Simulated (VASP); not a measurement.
Crystal: CsN.

```
CELL_PARAMETERS angstrom
0.00000 3.14000 3.14000
3.14000 0.00000 3.14000
3.14000 3.14000 0.00000
ATOMIC_POSITIONS crystal
Cs 0.00000 0.00000 0.00000
N 0.50000 0.50000 0.50000
```

- Program: VASP 6.6.1
- Task: relaxation of cell and atoms
- Functional: PBEsol
- Potentials or basis: VASP PAW PBE potentials, release 64 (Cs_sv, N)
- Cutoff: 600 eV
- k mesh: 5 × 5 × 5
- Occupations: fermi-dirac, width 0.01 eV
- Spin: no spin polarisation

At the start: pressure -3.9 GPa; volume 30.96 Å³/atom.

**Question.** How do energy, volume and symmetry change on relaxing?

**Answer.** Over 5 steps the energy falls by 131.2 meV/atom and the volume is 23.33 Å³/atom (-24.6 %); space group Fm-3m (No. 225, to 0.1 Å) before and after.

Step by step:
| step | energy change (eV) | largest force (eV/Å) | pressure (GPa) | volume (Å³) |
| --- | --- | --- | --- | --- |
| 1 | 0.0000 | 0.0000 | -3.92 | 61.92 |
| 2 | -0.1513 | 0.0000 | -3.34 | 55.38 |
| 3 | -0.2574 | 0.0000 | -0.98 | 48.22 |
| 4 | -0.2613 | 0.0000 | 0.50 | 45.92 |
| 5 | -0.2624 | 0.0000 | -0.03 | 46.67 |

Final structure:
```
Cs N
1.0
     0.00000    2.85756    2.85756
     2.85756    0.00000    2.85756
     2.85756    2.85756    0.00000
Cs N
1 1
Direct
  0.00000 0.00000 0.00000
  0.50000 0.50000 0.50000
```

Caveat: the volume moved by over 15 % at a fixed basis, so the end points are rough; the PAW data sets were made with another functional, which shifts forces and pressure a little.

Cost: the PBEsol cell relaxation behind this (2 atoms in its input) needed 18 s of wall time on one MPI rank of Intel Xeon 8481C. Command: `mpirun -np 1 vasp_std > vasp.out`. The host was shared with other jobs, which can slow a run.
